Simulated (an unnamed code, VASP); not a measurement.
## BaF2: VASP beside the unnamed code

INCAR

```
PREC = Accurate
ENCUT = 1350
EDIFF = 1E-6
ISMEAR = 0
SIGMA = 0.05
LREAL = F
LASPH = T
NELM = 120
ALGO = Normal
ISIF = 2
LWAVE = F
LCHARG = T
GGA = PS
LELF = T
LVHAR = T
NBANDS = 19
GGA_COMPAT = F
```

File KPOINTS:

```
regular mesh
0
Gamma
  6 6 6
```

File POSCAR:

```
BaF2
1.0
    0.0000000000      3.1089566720      3.1089566720
    3.1089566720      0.0000000000      3.1089566720
    3.1089566720      3.1089566720      0.0000000000
Ba F
1 2
Direct
    0.0000000000      0.0000000000      0.0000000000
    0.2500000000      0.2500000000      0.2500000000
    0.7500000000      0.7500000000      0.7500000000
```

Input for the unnamed code:

```yaml
crystal:
  lattice:
    - [0.0, 3.108956672, 3.108956672]
    - [3.108956672, 0.0, 3.108956672]
    - [3.108956672, 3.108956672, 0.0]
  atoms:
    - { symbol: Ba, position: [0.0, 0.0, 0.0] }
    - { symbol: F, position: [0.25, 0.25, 0.25] }
    - { symbol: F, position: [0.75, 0.75, 0.75] }
basis:
  ecutwfc: 420
  ecutrho_ratio: 4
kpoints:
  mp_grid: { grid: [6, 6, 6] }
hamiltonian:
  xc: pbesol
scf:
  occupations: { method: gaussian, width: 0.05 }
output:
  forces: true
  stress: true
  eigenvalues: true
```

Alike in both runs: task single point; functional PBEsol; k mesh 6 × 6 × 6; occupations gaussian, width 0.05 eV; no spin polarisation.

|  | VASP | unnamed code |
| --- | --- | --- |
| version | VASP 6.6.1 | unnamed code |
| potentials or method | VASP PAW PBE potentials, release 64 (Ba_sv, F_h) | scalar-relativistic, plane waves, PAW |
| plane-wave cutoff (eV) | 1350 | 420 |
| valence electrons in the cell | 24 | 24 |

The unnamed code gave:

* gap on the k mesh at the Fermi level (eV): 6.69
* least direct gap on the mesh (eV): 6.76
* pressure (GPa): -2.2

**Question.** Which values does VASP return?

**Answer.** gap on the k mesh at the Fermi level (eV): 6.61; least direct gap on the mesh (eV): 6.67; pressure (GPa): -1.2.

VASP's potentials were made for PBE, not for PBEsol. The functional is the same, so the differences come from potentials, cutoffs and numerics.

Neither program's run includes spin-orbit coupling.

How long it took:

- unnamed code: 0.52 s of wall time on 4 threads of an Arm Neoverse V1, started by `dft run input.yaml --threads 4 --pin off --max-ram 8192MiB --backend cpu --events-out ev --progress --plain --runs-dir out`.

Each run was timed once on a shared host, so it is rough. A run may also have computed things that aren't shown. The unnamed code was a development build. These times show the scale of the cost.
